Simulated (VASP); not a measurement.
# Si: single point with LDA

Crystal: Si.

```
Si
1.0
     2.29450    0.00000    0.00000
    -1.14725    1.98709    0.00000
     0.00000    0.00000    3.91580
Si
2
Direct
  0.33333 0.66667 0.25000
  0.66667 0.33333 0.75000
```

This isn't the form of Si at room conditions, which is diamond.

```
Program             : VASP 6.6.1
Task                : single point
Functional          : LDA
Potentials or basis : VASP PAW LDA potentials, release 64 (Si)
Cutoff              : 500 eV
k mesh              : 21 × 21 × 10
Occupations         : gaussian, width 0.1 eV
Spin                : no spin polarisation
```

The pressure is 112.8 GPa and the band gap on the k mesh is zero (bands 4 and 5 overlap by 15.95 eV).

Stress tensor (GPa, compression positive):
```
112.70   0.00   0.00
  0.00 112.70   0.00
  0.00   0.00 112.86
```

Levels at points of the mesh, in eV from the Fermi level:
| k point | band 1 | band 2 | band 3 | band 4 | band 5 | band 6 | band 7 | band 8 |
| --- | --- | --- | --- | --- | --- | --- | --- | --- |
| (0.00, 0.00, 0.00) | -19.43 | -10.62 | -9.94 | 12.44 | 12.93 | 12.93 | 13.31 | 13.31 |
| (0.00, 0.00, 0.50) | -17.09 | -17.09 | 0.53 | 0.53 | 13.93 | 13.93 | 13.93 | 13.93 |

It took 26 s on 1 thread of Intel Xeon 8481C (shared host), peak memory 0.15 GiB.

Caveat: the cell stands under pressure.
